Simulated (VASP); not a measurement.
Input of a VASP 6.6.1 run:

Contents of INCAR:

```
ALGO = Normal ; EDIFF = 1E-6
ENCUT = 520 ; GGA = PE
ISIF = 2 ; ISMEAR = 0
LASPH = T ; LCHARG = F
LREAL = F ; LWAVE = F
NBANDS = 19 ; NELM = 80
PREC = Accurate ; SIGMA = 0.1
```

The input KPOINTS:

```
k-points
0
Gamma
  12 12 4
```

The input POSCAR:

```
SiB2
1.0
    2.9831853697      0.0000000000      0.0000000000
   -1.4915926848      2.5835143143      0.0000000000
    0.0000000000      0.0000000000      7.2720058080
Si B
2 4
Direct
    0.3333333333      0.6666666667      0.2500000000
    0.6666666667      0.3333333333      0.7500000000
    0.3333333333      0.6666666667      0.9740410417
    0.6666666667      0.3333333333      0.0259589583
    0.6666666667      0.3333333333      0.4740410417
    0.3333333333      0.6666666667      0.5259589583
```

Potentials or basis: VASP PAW PBE potentials, release 64 (Si, B).

Launch:

```bash
$ cat potpaw_PBE.64/Si/POTCAR potpaw_PBE.64/B/POTCAR > POTCAR
$ mpirun -np 1 vasp_std > vasp.out
```

Predict the band gap on the k mesh.

zero (bands 10 and 11 overlap by 6.02 eV).

Predict the pressure.

0.0 GPa.

Stress tensor (GPa, compression positive):
```
 0.03  0.00  0.00
 0.00  0.03  0.00
 0.00  0.00 -0.11
```

Run time: the PBE single point behind this (6 atoms in its input) took 56 s on one MPI rank of virtual AMD Turin. The host was shared with other jobs.
